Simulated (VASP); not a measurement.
# BaO (Fm-3m) in VASP: further runs

Runs on BaO. Level: LDA. Tasks: electric field gradients, single point.

Everything below comes from runs of VASP 6.6.1. Logs are shortened: lines on timing, memory, paths and dates and some standing lists are left out, and cuts for length are marked.

**1. The cell of the first run**

The structure is cubic, space group Fm-3m (No. 225). The conventional cell has a = 5.500 Å, b = 5.500 Å, c = 5.500 Å, α = 90.00°, β = 90.00°, γ = 90.00°. Within 3.6 Å of Ba (site symmetry m-3m) lie 6 O at 2.75 Å. O (site symmetry m-3m) has 6 Ba at 2.75 Å within 3.6 Å.

**2. Electric field gradients, LDA**

The input, INCAR:

```
SYSTEM = BaO
ALGO = Normal ; EDIFF = 1E-8
ENCUT = 520 ; GGA_COMPAT = .False.
ISIF = 2 ; ISMEAR = -1
LASPH = .True. ; LCHARG = .False.
LEFG = .True. ; LREAL = .False.
LWAVE = .False. ; NBANDS = 15
NELM = 120 ; PREC = Accurate
SIGMA = 0.02
```

The input, KPOINTS:

```
k-points
0
Gamma
  8 8 8
  0 0 0
```

The input, POSCAR:

```
BaO
1.0
    0.0000000000      2.7500000000      2.7500000000
    2.7500000000      0.0000000000      2.7500000000
    2.7500000000      2.7500000000      0.0000000000
Ba O
1 1
Direct
    0.0000000000      0.0000000000      0.0000000000
    0.5000000000      0.5000000000      0.5000000000
```

Potentials or basis: VASP PAW LDA potentials, release 64 (Ba_sv, O).

Command:

```bash
> cat potpaw_LDA.64/Ba_sv/POTCAR potpaw_LDA.64/O/POTCAR > POTCAR
> mpirun -np 1 vasp_std > vasp.out
```

OUTCAR:

```text
SYSTEM = BaO
   EDIFF = 1E-8
   ENCUT = 520
   ISIF = 2
   ISMEAR = -1
   LASPH = .True.
   LREAL = .False.
   NELM = 120
   PREC = Accurate

 ion  position               nearest neighbor table
   1  0.000  0.000  0.000-   2 2.75   2 2.75   2 2.75   2 2.75   2 2.75   2 2.75
   2  0.500  0.500  0.500-   1 2.75   1 2.75   1 2.75   1 2.75   1 2.75   1 2.75

  LATTYP: Found a face centered cubic cell.
 ALAT       =     5.5000000000

  Lattice vectors:

 A1 = (   0.0000000000,   2.7500000000,   2.7500000000)
 A2 = (   2.7500000000,   0.0000000000,   2.7500000000)
 A3 = (   2.7500000000,   2.7500000000,   0.0000000000)

Analysis of symmetry for initial positions (statically):
=====================================================================
 Subroutine PRICEL returns:
 Original cell was already a primitive cell.

 Routine SETGRP: Setting up the symmetry group for a
 face centered cubic supercell.

 Subroutine GETGRP returns: Found 48 space group operations
 (whereof 48 operations were pure point group operations)
 out of a pool of 48 trial point group operations.

The static configuration has the point symmetry O_h .

Analysis of symmetry for dynamics (positions and initial velocities):
=====================================================================
 Subroutine PRICEL returns:
 Original cell was already a primitive cell.

 Routine SETGRP: Setting up the symmetry group for a
 face centered cubic supercell.

 Subroutine GETGRP returns: Found 48 space group operations
 (whereof 48 operations were pure point group operations)
 out of a pool of 48 trial point group operations.

The dynamic configuration has the point symmetry O_h .

 Subroutine INISYM returns: Found 48 space group operations
 (whereof 48 operations are pure point group operations),
 and found     1 'primitive' translations

----------------------------------------------------------------------------------------

                                     Primitive cell

  volume of cell :      41.5938

  direct lattice vectors                    reciprocal lattice vectors
     0.000000000  2.750000000  2.750000000    -0.181818182  0.181818182  0.181818182
     2.750000000  0.000000000  2.750000000     0.181818182 -0.181818182  0.181818182
     2.750000000  2.750000000  0.000000000     0.181818182  0.181818182 -0.181818182

  length of vectors
[... 134 lines left out ...]
 fundamental gap:      1.7453332744
 Fermi energy:         2.0842721929

 k-point     1 :       0.0000    0.0000    0.0000
  band No.  band energies     occupation
      1     -24.0680      2.00000
      2     -13.0703      2.00000
      3      -8.5370      2.00000
      4      -8.5370      2.00000
      5      -8.5370      2.00000
      6       1.2675      2.00000
      7       1.2675      2.00000
      8       1.2675      2.00000
      9       5.1007      0.00000
     10       6.2734      0.00000
     11       6.2734      0.00000
     12       6.2734      0.00000
     13       8.6423      0.00000
     14       8.6423      0.00000
[... 401 lines left out ...]
      2     -13.7259      2.00000
      3      -9.2311      2.00000
      4      -9.2101      2.00000
      5      -8.6400      2.00000
      6       0.0108      2.00000
      7       0.6766      2.00000
      8       0.7449      2.00000
      9       6.4362      0.00000
     10       7.0525      0.00000
     11       9.6015      0.00000
     12       9.6266      0.00000
     13      11.9158      0.00000
     14      13.4899      0.00000
     15      13.8012      0.00000

 [... further k-points ...]

------------------------ aborting loop because EDIFF is reached ----------------------------------------

  FORCE on cell =-STRESS in cart. coord.  units (eV):
  Direction    XX          YY          ZZ          XY          YZ          ZX
  --------------------------------------------------------------------------------------
  -------------------------------------------------------------------------------------
  Total       -0.2311394     -0.2311394     -0.2311394      0.0000000      0.0000000      0.0000000
  in kB       -8.9034104     -8.9034104     -8.9034104      0.0000000      0.0000000      0.0000000
  external PRESSURE =      -8.9034104 kB  Pullay stress =       0.0000000 kB

 VOLUME and BASIS-vectors are now :
 -----------------------------------------------------------------------------
  energy-cutoff  :      520.00
  volume of cell :       41.59
      direct lattice vectors                 reciprocal lattice vectors
     0.000000000  2.750000000  2.750000000    -0.181818182  0.181818182  0.181818182
     2.750000000  0.000000000  2.750000000     0.181818182 -0.181818182  0.181818182
     2.750000000  2.750000000  0.000000000     0.181818182  0.181818182 -0.181818182

 POSITION                                       TOTAL-FORCE (eV/Angst)
 -----------------------------------------------------------------------------------
      0.00000      0.00000      0.00000         0.000000     -0.000000      0.000000
      2.75000      2.75000      2.75000        -0.000000      0.000000     -0.000000
 -----------------------------------------------------------------------------------
    total drift:                                0.000000      0.000000      0.000000

  FREE ENERGIE OF THE ION-ELECTRON SYSTEM (eV)
  ---------------------------------------------------
  free  energy   TOTEN  =       -13.1096714947 eV

  energy  without entropy=      -13.1096714947  energy(sigma->0) =      -13.10967149

 Electric field gradients (V/A^2)
---------------------------------------------------------------------
 ion       V_xx      V_yy      V_zz      V_xy      V_xz      V_yz
---------------------------------------------------------------------
   1       0.000     0.000     0.000    -0.000    -0.000    -0.000
   2      -0.000     0.000     0.000    -0.001    -0.001    -0.001
---------------------------------------------------------------------

 Electric field gradients after diagonalization (V/A^2)
 (convention: |V_zz| > |V_xx| > |V_yy|)
----------------------------------------------------------------------
 ion       V_xx      V_yy      V_zz     asymmetry (V_yy - V_xx)/ V_zz
----------------------------------------------------------------------
   1       0.000     0.000    -0.000       0.000
   2       0.001     0.001    -0.002       0.000
----------------------------------------------------------------------

           NMR quadrupolar parameters

 Cq : quadrupolar parameter    Cq=e*Q*V_zz/h
 eta: asymmetry parameters     (V_yy - V_xx)/ V_zz
 Q  : nuclear electric quadrupole moment in mb (millibarn)
----------------------------------------------------------------------
 ion       Cq(MHz)       eta       Q (mb)
----------------------------------------------------------------------
   1      -0.000       0.000       1.000
   2      -0.000       0.000       1.000
----------------------------------------------------------------------
```

stdout:

```text
POSCAR found type information on POSCAR BaO
 POSCAR found :  2 types and       2 ions
 scaLAPACK will be used
 LDA part: xc-table for (Slater(with rela. corr.)+CA(PZ))
 , standard interpolation
 POSCAR, INCAR and KPOINTS ok, starting setup
 FFT: planning ... GRIDC
 FFT: planning ... GRID_SOFT
 FFT: planning ... GRID
 WAVECAR not read
 entering main loop
ion   1

ion   2
```

Wall time 24 s (1 thread of Intel Xeon Platinum 8259CL at 2.50GHz (Skylake/Cascade Lake), shared host); peak memory 0.16 GiB.

Results:

| Property | Result |
| --- | --- |
| Free energy | -13.1097 eV |
| Pressure | -0.9 GPa |
| Band gap on the k mesh | 1.75 eV |
| Largest electric field gradient by atom | under 0.05 V/Å² on every atom |

Caveat: spin-orbit coupling is left out, which moves the levels of the heavy elements. A k mesh can miss the band edges.

**3. Electric field gradients, LDA (21.42 Å³/atom)**

This run uses another cell than the first one, of 21.42 Å³/atom.

The input, INCAR:

```
SYSTEM = BaO
  PREC = Accurate
  ENCUT = 520
  EDIFF = 1E-8
  ISMEAR = -1
  SIGMA = 0.02
  LREAL = .False.
  LASPH = .True.
  NELM = 120
  ALGO = Normal
  ISIF = 2
  LWAVE = .False.
  LCHARG = .False.
  LEFG = .True.
  NBANDS = 15
  GGA_COMPAT = .False.
```

The input, KPOINTS:

```
Automatic mesh
0
Gamma
  8 8 8
  0 0 0
```

The input, POSCAR:

```
BaO
1.0
    0.0000000000      2.7772294936      2.7772294936
    2.7772294936      0.0000000000      2.7772294936
    2.7772294936      2.7772294936      0.0000000000
Ba O
1 1
Direct
    0.0000000000      0.0000000000      0.0000000000
    0.5000000000      0.5000000000      0.5000000000
```

Potentials or basis: VASP PAW LDA potentials, release 64 (Ba_sv, O).

Command:

```bash
> cat potpaw_LDA.64/Ba_sv/POTCAR potpaw_LDA.64/O/POTCAR > POTCAR
> mpirun -np 1 vasp_std > vasp.out
```

OUTCAR:

```text
SYSTEM = BaO
   PREC = Accurate
   ENCUT = 520
   EDIFF = 1E-8
   ISMEAR = -1
   LREAL = .False.
   LASPH = .True.
   NELM = 120
   ISIF = 2

 ion  position               nearest neighbor table
   1  0.000  0.000  0.000-   2 2.78   2 2.78   2 2.78   2 2.78   2 2.78   2 2.78
   2  0.500  0.500  0.500-   1 2.78   1 2.78   1 2.78   1 2.78   1 2.78   1 2.78

  LATTYP: Found a face centered cubic cell.
 ALAT       =     5.5544589872

  Lattice vectors:

 A1 = (   0.0000000000,   2.7772294936,   2.7772294936)
 A2 = (   2.7772294936,   0.0000000000,   2.7772294936)
 A3 = (   2.7772294936,   2.7772294936,   0.0000000000)

Analysis of symmetry for initial positions (statically):
=====================================================================
 Subroutine PRICEL returns:
 Original cell was already a primitive cell.

 Routine SETGRP: Setting up the symmetry group for a
 face centered cubic supercell.

 Subroutine GETGRP returns: Found 48 space group operations
[... 621 lines left out ...]
     0.000000000  2.777229494  2.777229494    -0.180035536  0.180035536  0.180035536
     2.777229494  0.000000000  2.777229494     0.180035536 -0.180035536  0.180035536
     2.777229494  2.777229494  0.000000000     0.180035536  0.180035536 -0.180035536

 POSITION                                       TOTAL-FORCE (eV/Angst)
 -----------------------------------------------------------------------------------
      0.00000      0.00000      0.00000         0.000000     -0.000000     -0.000000
      2.77723      2.77723      2.77723        -0.000000      0.000000      0.000000
 -----------------------------------------------------------------------------------
    total drift:                                0.000000      0.000000      0.000000

  FREE ENERGIE OF THE ION-ELECTRON SYSTEM (eV)
  ---------------------------------------------------
  free  energy   TOTEN  =       -13.0944451760 eV

  energy  without entropy=      -13.0944451760  energy(sigma->0) =      -13.09444518

 Electric field gradients (V/A^2)
---------------------------------------------------------------------
 ion       V_xx      V_yy      V_zz      V_xy      V_xz      V_yz
---------------------------------------------------------------------
   1      -0.000    -0.000     0.000    -0.000    -0.000    -0.000
   2       0.000    -0.000     0.000     0.000     0.000     0.000
---------------------------------------------------------------------

 Electric field gradients after diagonalization (V/A^2)
 (convention: |V_zz| > |V_xx| > |V_yy|)
----------------------------------------------------------------------
 ion       V_xx      V_yy      V_zz     asymmetry (V_yy - V_xx)/ V_zz
----------------------------------------------------------------------
   1       0.000     0.000    -0.000       0.000
   2      -0.000    -0.000     0.000       0.000
----------------------------------------------------------------------

           NMR quadrupolar parameters

 Cq : quadrupolar parameter    Cq=e*Q*V_zz/h
 eta: asymmetry parameters     (V_yy - V_xx)/ V_zz
 Q  : nuclear electric quadrupole moment in mb (millibarn)
----------------------------------------------------------------------
 ion       Cq(MHz)       eta       Q (mb)
----------------------------------------------------------------------
   1      -0.000       0.000       1.000
   2       0.000       0.000       1.000
----------------------------------------------------------------------
```

OSZICAR:

```text
N       E                     dE             d eps       ncg     rms          rms(c)
DAV:   1     0.761807807550E+02    0.76181E+02   -0.78105E+03   870   0.984E+02
DAV:   2    -0.120121532198E+02   -0.88193E+02   -0.78203E+02  1208   0.202E+02
DAV:   3    -0.156177537048E+02   -0.36056E+01   -0.35854E+01  1086   0.408E+01
DAV:   4    -0.156595014500E+02   -0.41748E-01   -0.41742E-01  1061   0.447E+00
DAV:   5    -0.156604448276E+02   -0.94338E-03   -0.94337E-03  1053   0.559E-01    0.934E+00
DAV:   6    -0.134511872365E+02    0.22093E+01   -0.85092E+00   898   0.214E+01    0.641E+00
DAV:   7    -0.131602879819E+02    0.29090E+00   -0.74343E-01  1004   0.647E+00    0.218E+00
DAV:   8    -0.130971538393E+02    0.63134E-01   -0.11154E-01  1108   0.303E+00    0.603E-01
DAV:   9    -0.130943875951E+02    0.27662E-02   -0.10425E-02  1010   0.880E-01    0.194E-01
DAV:  10    -0.130944724204E+02   -0.84825E-04   -0.12565E-03   961   0.284E-01    0.671E-02
DAV:  11    -0.130944550884E+02    0.17332E-04   -0.16882E-04   996   0.118E-01    0.334E-02
DAV:  12    -0.130944453289E+02    0.97595E-05   -0.82467E-06  1052   0.271E-02    0.390E-03
DAV:  13    -0.130944451725E+02    0.15637E-06   -0.92467E-07  1003   0.647E-03    0.154E-03
DAV:  14    -0.130944452358E+02   -0.63247E-07   -0.15258E-07  1038   0.322E-03    0.146E-03
DAV:  15    -0.130944451769E+02    0.58892E-07   -0.90453E-08  1017   0.254E-03    0.106E-04
DAV:  16    -0.130944451760E+02    0.88448E-09   -0.39968E-09   527   0.491E-04
   1 F= -.13094445E+02 E0= -.13094445E+02  d E =-.614654E-12
```

Wall time 28 s (1 thread of Intel Xeon Platinum 8259CL at 2.50GHz (Skylake/Cascade Lake), shared host); peak memory 0.16 GiB.

What came out:

| Property | Result |
| --- | --- |
| Free energy | -13.0944 eV |
| Pressure | -3.1 GPa |
| Band gap on the k mesh | 1.86 eV |
| Largest electric field gradient by atom | under 0.05 V/Å² on every atom |

Levels at points of the mesh, in eV from the valence-band top:
```tsv
k point	band 5	band 6	band 7	band 8	band 9	band 10	band 11	band 12
(0.00, 0.00, 0.00)	-10.27	-0.34	-0.34	-0.34	3.29	4.61	4.61	4.61
(0.50, 0.00, 0.00)	-10.39	-2.05	-1.48	-1.48	4.82	7.11	7.11	7.92
(0.50, 0.50, 0.00)	-10.86	-0.16	-0.16	0.00	1.86	5.91	8.88	9.11
```

Caveat: the cell stands under tension; spin-orbit coupling is left out, which moves the levels of the heavy elements.

**4. Single point, LDA**

The input, POSCAR:

```
BaO
1.0
    0.0000000000      2.7500000000      2.7500000000
    2.7500000000      0.0000000000      2.7500000000
    2.7500000000      2.7500000000      0.0000000000
Ba O
1 1
Direct
    0.0000000000      0.0000000000      0.0000000000
    0.5000000000      0.5000000000      0.5000000000
```

The input, INCAR.step1:

```
SYSTEM = BaO
PREC = Accurate
ENCUT = 520
EDIFF = 1E-6
ISMEAR = -1
SIGMA = 0.02
LREAL = .False.
LASPH = .True.
NELM = 120
ALGO = Normal
ISIF = 2
LWAVE = .False.
LCHARG = .True.
NBANDS = 15
GGA_COMPAT = .False.
NEDOS = 2001
LORBIT = 11
```

The input, KPOINTS.step1:

```
regular mesh
0
Gamma
  8 8 8
  0 0 0
```

The input, INCAR.step2:

```
SYSTEM = BaO
PREC = Accurate
ENCUT = 520
EDIFF = 1E-6
ISMEAR = -5
SIGMA = 0.02
LREAL = .False.
LASPH = .True.
NELM = 120
ALGO = Normal
ISIF = 2
LWAVE = .False.
LCHARG = .False.
LORBIT = 11
NEDOS = 2001
ICHARG = 11
GGA_COMPAT = .False.
```

The input, KPOINTS.step2:

```
regular mesh
0
Gamma
  12 12 12
  0 0 0
```

Command:

```bash
> cat potpaw_LDA.64/Ba_sv/POTCAR potpaw_LDA.64/O/POTCAR > POTCAR
> cp INCAR.step1 INCAR
> cp KPOINTS.step1 KPOINTS
> mpirun -np 1 vasp_std > vasp.out
> cp INCAR.step2 INCAR
> cp KPOINTS.step2 KPOINTS
> mpirun -np 1 vasp_std > vasp.out
```

Run time: 46 s. Hardware: 1 thread of Intel Xeon Platinum 8259CL at 2.50GHz (Skylake/Cascade Lake), shared host; peak memory 0.17 GiB.

The run converged. Its results:

```yaml
Valence_electrons_inside_the_program's_atomic_spheres: Ba 7.99; O 4.91
```

Levels at points of the mesh, in eV from the valence-band top:
```
           k point  band 6  band 7  band 8  band 9  band 10  band 11
(0.00, 0.00, 0.00)   -0.42   -0.42   -0.42    3.41     4.58     4.58
(0.50, 0.00, 0.00)   -2.17   -1.62   -1.62    4.84     7.19     7.19
(0.50, 0.50, 0.00)   -0.20   -0.20    0.00    1.75     6.02     9.01
```

Caveat: spin-orbit coupling is left out, which moves the levels of the heavy elements.

**5. Summary**

| task | cell | k mesh for the DOS | occupations for the DOS | gap on the mesh (eV) | pressure (GPa) |
| --- | --- | --- | --- | --- | --- |
| electric field gradients | a = 3.889 Å, angles 60.0°, 2 atoms | - | - | 1.75 | -0.9 |
| electric field gradients | a = 3.928 Å, angles 60.0°, 2 atoms | - | - | 1.86 | -3.1 |
| single point | a = 3.889 Å, angles 60.0°, 2 atoms | 12 × 12 × 12 | tetrahedron | - | - |

Alike in all rows: level LDA; potentials or basis VASP PAW LDA potentials, release 64 (Ba_sv, O); no spin polarisation; k mesh 8 × 8 × 8; cutoff (eV) 520; smearing fermi-dirac 0.02 eV.

Caveats: spin-orbit coupling is left out, which moves the levels of the heavy elements; the cell stands under tension (at least some runs).

Absolute energies hang on the potentials; compare differences alone.
